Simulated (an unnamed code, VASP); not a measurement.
## Sc: VASP beside the unnamed code

POSCAR

```
Sc
1.0
    0.0000000000      2.1994998896      2.4194498786
    2.1994998896      0.0000000000      2.4194498786
    2.1994998896      2.1994998896      0.0000000000
Sc
1
Direct
    0.0000000000      0.0000000000      0.0000000000
```

INCAR.step1

```
SYSTEM = Sc
  ALGO = Normal
  EDIFF = 1E-4
  ENCUT = 520
  GGA = PE
  ISMEAR = 0
  LASPH = .True.
  LCHARG = .False.
  LREAL = .False.
  LWAVE = .True.
  NBANDS = 12
  NELM = 60
  PREC = Accurate
  SIGMA = 0.15
```

Contents of INCAR.step2:

```
SYSTEM = Sc
  ALGO = Normal
  EDIFF = 1E-6
  ENCUT = 520
  ISIF = 2
  ISMEAR = 0
  ISTART = 1
  LASPH = .True.
  LCHARG = .True.
  LELF = .True.
  LMIXTAU = .True.
  LREAL = .False.
  LVHAR = .True.
  LWAVE = .False.
  METAGGA = R2SCAN
  NBANDS = 12
  NELM = 60
  PREC = Accurate
  SIGMA = 0.15
```

Contents of KPOINTS:

```
k-points
0
Gamma
  20 20 20
  0 0 0
```

Input for the unnamed code:

```yaml
crystal:
  lattice:
    - [0.0, 2.1994998896, 2.4194498786]
    - [2.1994998896, 0.0, 2.4194498786]
    - [2.1994998896, 2.1994998896, 0.0]
  atoms:
    - { symbol: Sc, position: [0.0, 0.0, 0.0] }
basis:
  ecutwfc: 500
kpoints:
  mp_grid: { grid: [20, 20, 20] }
hamiltonian:
  xc: r2scan
scf:
  occupations: { method: gaussian, width: 0.15 }
output:
  forces: true
  stress: true
  eigenvalues: true
```

Alike in both runs: task single point; functional r2SCAN; k mesh 20 × 20 × 20; occupations gaussian, width 0.15 eV; no spin polarisation.

|  | VASP | unnamed code |
| --- | --- | --- |
| version | VASP 6.6.1 | unnamed code |
| potentials or method | VASP PAW PBE potentials, release 64 (Sc_sv) | scalar-relativistic, plane waves, PAW |
| plane-wave cutoff (eV) | 520 | 500 |
| valence electrons in the cell | 11 | 11 |

The unnamed code gave:

| Item | Value |
| --- | --- |
| gap on the k mesh at the Fermi level (eV) | none |
| pressure (GPa) | 3.9 |
| traceless stress, the component that is largest in VASP (GPa) | -1.03 |

Question: What did VASP give for the same quantities?

Answer: gap on the k mesh at the Fermi level (eV): none; pressure (GPa): 4.1; traceless stress, the component that is largest in VASP (GPa): -1.04.

VASP's potentials were made for PBE, not for r2SCAN. A gap of «none» marks a metal or a gap that the smearing closes.

Time and hardware:

- unnamed code: 13 s of wall time on 1 thread of an Arm Neoverse V2, started by `dft run input.yaml --threads 1 --pin off --max-ram 2560MiB --backend cpu --events-out ev --progress --plain --runs-dir out`.

Each time is that of a single run on a shared host, so it is rough. A run may also have computed things that aren't shown. The unnamed code was a development build.
